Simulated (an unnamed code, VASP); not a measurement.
**Two plane-wave programs on MgO**

File POSCAR:

```
MgO
1.0
    0.0000000000      2.1268522623      2.1268522623
    2.1268522623      0.0000000000      2.1268522623
    2.1268522623      2.1268522623      0.0000000000
Mg O
1 1
Direct
    0.0000000000      0.0000000000      0.0000000000
    0.5000000000      0.5000000000      0.5000000000
```

File INCAR.step1:

```
PREC = Accurate
ENCUT = 520
EDIFF = 1E-5
ISMEAR = 0
SIGMA = 0.02
LREAL = False
LASPH = True
NELM = 100
ALGO = Normal
ISIF = 2
LWAVE = True
LCHARG = False
GGA = PE
NBANDS = 11
```

INCAR.step2

```
PREC = Accurate
ENCUT = 520
EDIFF = 1E-7
ISMEAR = 0
SIGMA = 0.02
LREAL = False
LASPH = True
NELM = 100
ALGO = Normal
ISIF = 2
LWAVE = False
LCHARG = False
GGA = PE
LHFCALC = True
AEXX = 0.25
PRECFOCK = Normal
ISTART = 1
NBANDS = 11
```

The input KPOINTS:

```
Automatic mesh
0
Gamma
  8 8 8
```

Input for the unnamed code:

```yaml
crystal:
  lattice:
    - [0.0, 2.1268522582, 2.1268522582]
    - [2.1268522582, 0.0, 2.1268522582]
    - [2.1268522582, 2.1268522582, 0.0]
  atoms:
    - { symbol: Mg, position: [0.0, 0.0, 0.0] }
    - { symbol: O, position: [0.5, 0.5, 0.5] }
basis:
  ecutwfc: 420
kpoints:
  mp_grid: { grid: [8, 8, 8] }
  band_path:
    path:
      - [[0.0, 0.0, 0.0], [0.5, 0.0, 0.5], [0.625, 0.25, 0.625]]
      - [[0.375, 0.375, 0.75], [0.0, 0.0, 0.0], [0.5, 0.5, 0.5], [0.5, 0.25, 0.75], [0.5, 0.0, 0.5]]
    npoints: 4
hamiltonian:
  xc: pbe0
scf:
  occupations: { method: gaussian, width: 0.02 }
output:
  forces: true
  stress: true
  eigenvalues: true
  populations: true
  dos: { projected: true, de: 0.02 }
  bader: false
  write_density: true
  write_potential: true
  elf: true
  volumetric_format: npy
```

Alike in both runs: task single point; functional PBE0; k mesh 8 × 8 × 8; occupations gaussian, width 0.02 eV; no spin polarisation.

|  | VASP | unnamed code |
| --- | --- | --- |
| version | VASP 6.6.1 | unnamed code |
| potentials or method | VASP PAW PBE potentials, release 64 (Mg, O) | scalar-relativistic, plane waves, PAW |
| plane-wave cutoff (eV) | 520 | 420 |
| valence electrons in the cell | 8 | 16 |

|  | VASP | unnamed code | unnamed code less VASP |
| --- | --- | --- | --- |
| gap on the k mesh at the Fermi level (eV) | 6.87 | 6.91 | +0.034 |
| least direct gap on the mesh (eV) | 6.87 | 6.91 | +0.034 |
| pressure (GPa) | -6.1 | -5.7 | +0.43 |

VASP's potentials hold 8 valence electrons a cell and the unnamed code's 16, so a difference there can come from the potentials and not from the codes. The unnamed code's warnings: stress exchange threshold loose, stress scf threshold loose.

Run times:

|  | unnamed code | VASP |
| --- | --- | --- |
| wall time | 103 s | not given |
| run on | 2 threads | 1 core |
| processor | Intel Xeon Platinum 8259CL (Skylake/Cascade Lake) | Intel Xeon 8259CL |
| launch command | `dft run input.yaml --threads 2 --pin off --max-ram 5120MiB --backend cpu --events-out ev --progress --plain --runs-dir out` | `mpirun -np 1 vasp_std > vasp.out` |

Each time is that of a single run on a host shared with other jobs, which can slow it. A run may also have computed things that aren't shown. The unnamed code was a development build. These times show the scale of the cost.
